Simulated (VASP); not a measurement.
Set up this calculation in VASP 6.6.1, as the native input.

| Item | Value |
| --- | --- |
| Task | relaxation of cell and atoms |
| Functional | r2SCAN |
| Potentials or basis | VASP PAW PBE potentials, release 64 (Si, S, Te) |
| Cutoff | 550 eV |
| k mesh | 12 × 12 × 1 |
| Occupations | fermi-dirac, width 0.02 eV |
| Spin | no spin polarisation |
| Dipole correction | yes |
| Further INCAR settings | ALGO = Normal; EDIFF = 1e-07; IBRION = 2; EDIFFG = -0.005; NSW = 80; ISIF = 3 |

System: SiTeS, a slab with vacuum.

```
Si S Te
1.0
     3.33455    0.00000    0.00000
    -1.66728    2.88781    0.00000
     0.00000    0.00000   29.86454
Si S Te
1 1 1
Direct
  0.33333 0.66667 0.31241
  0.66667 0.33333 0.35719
  0.66667 0.33333 0.23448
```

The input as run:

POSCAR

```
SiTeS
1.0
    3.3345518513      0.0000000000      0.0000000000
   -1.6672759257      2.8878066135      0.0000000000
    0.0000000000      0.0000000000     29.8645374424
Si S Te
1 1 1
Direct
    0.3333333333      0.6666666667      0.3124095996
    0.6666666667      0.3333333333      0.3571887131
    0.6666666667      0.3333333333      0.2344839973
```

INCAR.step1

```
SYSTEM = SiTeS
ALGO = Normal
DIPOL = 0.5 0.5 0.301
EDIFF = 1E-5
EDIFFG = -0.005
ENCUT = 550
GGA = PE
GGA_COMPAT = .FALSE.
IBRION = 2
IDIPOL = 3
ISIF = 3
ISMEAR = -1
LASPH = .TRUE.
LCHARG = .FALSE.
LDIPOL = .TRUE.
LREAL = .FALSE.
LWAVE = .TRUE.
NELM = 120
NELMDL = -8
NELMIN = 4
NSW = 100
PREC = Accurate
SIGMA = 0.02
```

INCAR.step2

```
SYSTEM = SiTeS
ALGO = Normal
DIPOL = 0.5 0.5 0.301
EDIFF = 1E-7
EDIFFG = -0.005
ENCUT = 550
GGA_COMPAT = .FALSE.
IBRION = 2
IDIPOL = 3
ISIF = 3
ISMEAR = -1
ISTART = 1
LASPH = .TRUE.
LCHARG = .FALSE.
LDIPOL = .TRUE.
LMIXTAU = .TRUE.
LREAL = .FALSE.
LWAVE = .FALSE.
METAGGA = R2SCAN
NELM = 120
NELMIN = 4
NSW = 80
PREC = Accurate
SIGMA = 0.02
```

KPOINTS

```
k-points
0
G
  12 12 1
  0 0 0
```

Potentials or basis: VASP PAW PBE potentials, release 64 (Si, S, Te).

Command:

```sh
$ cat potpaw_PBE.64/Si/POTCAR potpaw_PBE.64/S/POTCAR potpaw_PBE.64/Te/POTCAR > POTCAR
$ cp INCAR.step1 INCAR
$ mpirun -np 1 vasp_std > vasp.out
$ cp INCAR.step2 INCAR
$ mpirun -np 1 vasp_std > vasp.out
```

It gave:

| Item | Value |
| --- | --- |
| Relaxed cell | a = 3.331 Å, b = 3.331 Å, c = 29.728 Å, α = 90.00°, β = 90.00°, γ = 120.00° |
| Space group after relaxing (to 0.1 Å) | P3m1 (No. 156) |
| Energy gained by relaxing | 1.1 meV/atom |
| Ionic steps | 7 |
| Largest force after relaxing | 0.005 eV/Å |
| Band gap on the k mesh | zero (bands 8 and 9 overlap by 3.82 eV) |

Caveat: the relaxation moved the vacuum too, so the length across it says nothing of the material; the PAW data sets were made with another functional, which shifts forces and pressure a little; spin-orbit coupling is left out, which moves the levels of the heavy elements.

Wall time 27 min on 1 thread of AMD EPYC 9R45 96-Core Processor (Zen 5) (shared host), peak memory 0.57 GiB.
